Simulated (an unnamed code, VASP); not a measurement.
Fe: VASP beside the unnamed code

Contents of INCAR:

```
SYSTEM = Fe
PREC = Accurate ; ENCUT = 690
EDIFF = 1E-6 ; ISMEAR = -1
SIGMA = 0.05 ; LREAL = .False.
LASPH = .True. ; NELM = 200
ALGO = Normal ; ISIF = 2
LWAVE = .False. ; LCHARG = .True.
ISPIN = 2 ; MAGMOM = 1.537 -1.537
LORBIT = 11 ; LMAXMIX = 4
GGA = PE ; LELF = .True.
LVHAR = .True. ; NBANDS = 27
GGA_COMPAT = .False.
```

The input KPOINTS:

```
regular mesh
0
Gamma
  15 15 10
  0 0 0
```

File POSCAR:

```
Fe
1.0
    2.4532688008      0.0000000000      0.0000000000
    0.0000000000      2.4532688008      0.0000000000
    0.0000000000      0.0000000000      3.7296004001
Fe
2
Direct
    1.0000000000      1.0000000000      0.0000000000
    0.5000000000      0.5000000000      0.5000000000
```

Input for the unnamed code:

```yaml
crystal:
  lattice:
    - [2.4532688008, 0.0, 0.0]
    - [0.0, 2.4532688008, 0.0]
    - [0.0, 0.0, 3.7296004001]
  atoms:
    - { symbol: Fe, position: [1.0, 1.0, 0.0], spin: 1.537 }
    - { symbol: Fe, position: [0.5, 0.5, 0.5], spin: -1.537 }
hamiltonian:
  xc: pbe
  pseudopotentials:
    kind: paw
    paw:
      Fe: "pseudopotentials/Fe.paw"
basis:
  ecutwfc: 420
  fft_grid_basis: typed
kpoints:
  mp_grid: { grid: [15, 15, 10], shift: [0, 0, 0] }
magnetization:
  spin_polarized: true
scf:
  occupations: { method: fermi_dirac, width: 0.05 }
  lower_state_search: "off"
output:
  stress: true
```

Alike in both runs: task single point; functional PBE; k mesh 15 × 15 × 10; occupations fermi-dirac, width 0.05 eV; collinear spin.

|  | VASP | unnamed code |
| --- | --- | --- |
| version | VASP 6.6.1 | unnamed code |
| potentials or method | VASP PAW PBE potentials, release 64 (Fe_sv) | plane waves (420 eV) with PAW, scalar-relativistic |
| plane-wave cutoff (eV) | 690 | 420 |
| valence electrons in the cell | 32 | 32 |

|  | VASP | unnamed code | unnamed code less VASP |
| --- | --- | --- | --- |
| pressure (GPa) | -8.6 | -7.1 | +1.50 |
| traceless stress, the component that is largest in VASP (GPa) | 1.51 | 1.45 | -0.062 |
| net moment per atom (μB) | 0.00 | 0.00 | 0.000 |
| size of the moment on the site where the two differ most (μB) | 1.62 | 1.67 | +0.057 |

Site moments also hang on the region over which each program counts them.

Cost of the runs:

|  | VASP | unnamed code |
| --- | --- | --- |
| wall time | not given | 42 s |
| run on | 1 core | 1 thread |
| processor | Intel Xeon Platinum 8259CL (Skylake/Cascade Lake) | Intel Xeon Platinum 8259CL (Skylake/Cascade Lake) |
| launch command | `mpirun -np 1 vasp_std > vasp.out` | `dft run input.yaml --threads 1 --pin off --max-ram 3584MiB --backend cpu --events-out ev --progress --plain --runs-dir out` |

Each run was timed once on a shared host, so it is rough. A run may also have computed things that aren't shown. The unnamed code was a development build.
